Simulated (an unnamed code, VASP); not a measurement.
## One calculation of HfN, two programs

```
Hf N
1.0
     0.00000    2.50654    2.36053
     2.50654    0.00000    2.36053
     2.50654    2.50654    0.00000
Hf N
1 1
Direct
  0.00000 0.00000 0.00000
  0.75000 0.75000 0.75000
```

Change from the starting cell: strain +0.030 along x and y, -0.030 along z, atoms carried along.

Alike in both runs: task single point; functional PBEsol; k mesh 22 × 22 × 22; occupations gaussian, width 0.15 eV; no spin polarisation.

|  | VASP | unnamed code |
| --- | --- | --- |
| version | VASP 6.6.1 | unnamed code |
| potentials or method | VASP PAW PBE potentials, release 64 (Hf_pv, N) | scalar-relativistic, plane waves, PAW |
| plane-wave cutoff (eV) | 520 | 420 |
| valence electrons in the cell | 15 | 31 |

VASP gave:

```
gap on the k mesh at the Fermi level (eV)                     : none
pressure (GPa)                                                : -6.6
traceless stress, the component that is largest in VASP (GPa) : 5.51
```

Q: Estimate the unnamed code's values.

A: gap on the k mesh at the Fermi level (eV): none; pressure (GPa): -5.7; traceless stress, the component that is largest in VASP (GPa): 5.50.

VASP's potentials were made for PBE, not for PBEsol. A gap of «none» marks a metal or a gap that the smearing closes. The functional is the same, so the differences come from potentials, cutoffs and numerics. VASP's potentials hold 15 valence electrons a cell and the unnamed code's 31, so a difference there can come from the potentials and not from the codes.

Spin-orbit coupling is off throughout.

Time and hardware:

- unnamed code: 21 s of wall time on 2 threads of an Intel Xeon Platinum 8259CL (Skylake/Cascade Lake), started by `dft run input.yaml --threads 2 --pin off --max-ram 5120MiB --backend cpu --events-out ev --progress --plain --runs-dir out`.

Each run was timed once on a host shared with other jobs, which can slow it. A time includes anything else that the run computed. The unnamed code was a development build. These times show the scale of the cost.
